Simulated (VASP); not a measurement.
Runs of VASP 6.6.1 on BaS. The structure is that of space group P6_3/mmc (No. 194), or close to it. The cells are those of the table. 

| level | cell | smearing | gap on the mesh (eV) | pressure (GPa) |
| --- | --- | --- | --- | --- |
| PBE | a = 4.412, b = 4.412, c = 7.754 Å, angles 90.0, 90.0, 120.0°, 4 atoms | tetrahedron | 1.91 | 0.6 |
| PBEsol | a = 4.412, b = 4.412, c = 7.754 Å, angles 90.0, 90.0, 120.0°, 4 atoms | gaussian 0.05 eV | (a) | (b) |
| PBE | a = 4.378, b = 4.378, c = 7.719 Å, angles 90.0, 90.0, 120.0°, 4 atoms | gaussian 0.05 eV | 1.89 | 1.5 |
| PBE | a = 4.317, b = 4.317, c = 7.653 Å, angles 90.0, 90.0, 120.0°, 4 atoms | gaussian 0.05 eV | 1.85 | 3.3 |
| PBE | a = 4.412, b = 4.412, c = 7.754 Å, angles 90.0, 90.0, 120.0°, 4 atoms | gaussian 0.05 eV | 1.91 | 0.6 |

Alike in all rows: task single point; potentials or basis VASP PAW PBE potentials, release 64 (Ba_sv, S); no spin polarisation; k mesh 8 × 8 × 6; cutoff (eV) 520.

Task: Estimate the missing entries.

Result: (a) 1.79; (b) -1.3.

Caveats: spin-orbit coupling is left out, which moves the levels of the heavy elements; the PAW data sets were made with another functional, which shifts forces and pressure a little (at least some runs); the cell stands under pressure (at least some runs).

A k mesh can miss the band edges, and the runs leave out spin-orbit coupling on Ba.

Wall times with 4 atoms in the input: PBEsol single point, 99 s; PBE single point (4 runs), 91 s to 1.9 min each. They ran on one MPI rank of Intel Xeon Platinum 8259CL (Skylake/Cascade Lake). Launch command: `mpirun -np 1 vasp_std > vasp.out`. Each time covers all that its run computed. The hosts were shared with other jobs.
